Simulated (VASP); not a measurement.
Wanted: the native input for a VASP 6.6.1 run.

- Task: relaxation of cell and atoms
- Functional: PBEsol
- Potentials or basis: VASP PAW PBE potentials, release 64 (N_h)
- Cutoff: 1330 eV
- k mesh: 6 × 6 × 4
- Occupations: gaussian, width 0.02 eV
- Spin: no spin polarisation
- Dipole correction: no
- Further INCAR settings: ALGO = Normal; EDIFF = 1e-07; IBRION = 2; EDIFFG = -0.005; NSW = 100; ISIF = 3

The structure of N lies in POSCAR:

```
N
1.0
    4.3908586250      0.0000000000      0.0000000000
    0.0000000000      4.3908586250      0.0000000000
    0.0000000000      0.0000000000      5.7140695372
N
4
Direct
    0.9114484703      0.9114484703      0.0000000000
    0.5885515297      0.4114484703      0.5000000000
    0.0885515297      0.0885515297      0.0000000000
    0.4114484703      0.5885515297      0.5000000000
```

One way to write it, as run:

INCAR

```
SYSTEM = N
ALGO = Normal
EDIFF = 1E-7
EDIFFG = -0.005
ENCUT = 1330
GGA = PS
GGA_COMPAT = .FALSE.
IBRION = 2
ISIF = 3
ISMEAR = 0
LASPH = .TRUE.
LCHARG = .FALSE.
LREAL = .FALSE.
LWAVE = .FALSE.
NELM = 120
NELMIN = 4
NSW = 100
PREC = Accurate
SIGMA = 0.02
```

KPOINTS

```
k-points
0
G
  6 6 4
  0 0 0
```

Potentials or basis: VASP PAW PBE potentials, release 64 (N_h).

Launch:

```console
$ cat potpaw_PBE.64/N_h/POTCAR > POTCAR
$ mpirun -np 1 vasp_std > vasp.out
```

Results of the run:

```json
{"Relaxed volume": "25.56 Å³/atom", "Relaxed cell": "a = 4.290 Å, b = 4.290 Å, c = 5.557 Å, α = 90.00°, β = 90.00°, γ = 90.00°", "Space group after relaxing (to 0.1 Å)": "P4_2/mnm (No. 136)", "Energy gained by relaxing": "0.5 meV/atom", "Ionic steps": "16", "Pressure after relaxing": "0.0 GPa", "Band gap on the k mesh": "7.21 eV (least direct gap 7.33 eV)"}
```

Caveat: this functional lacks dispersion, which holds the molecules together, so the pressure and a relaxed volume are unreliable; the PAW data sets were made with another functional, which shifts forces and pressure a little.

It took 14 min on 1 thread of AMD EPYC 9R45 (Zen 5), on a shared host, peak memory 0.56 GiB.
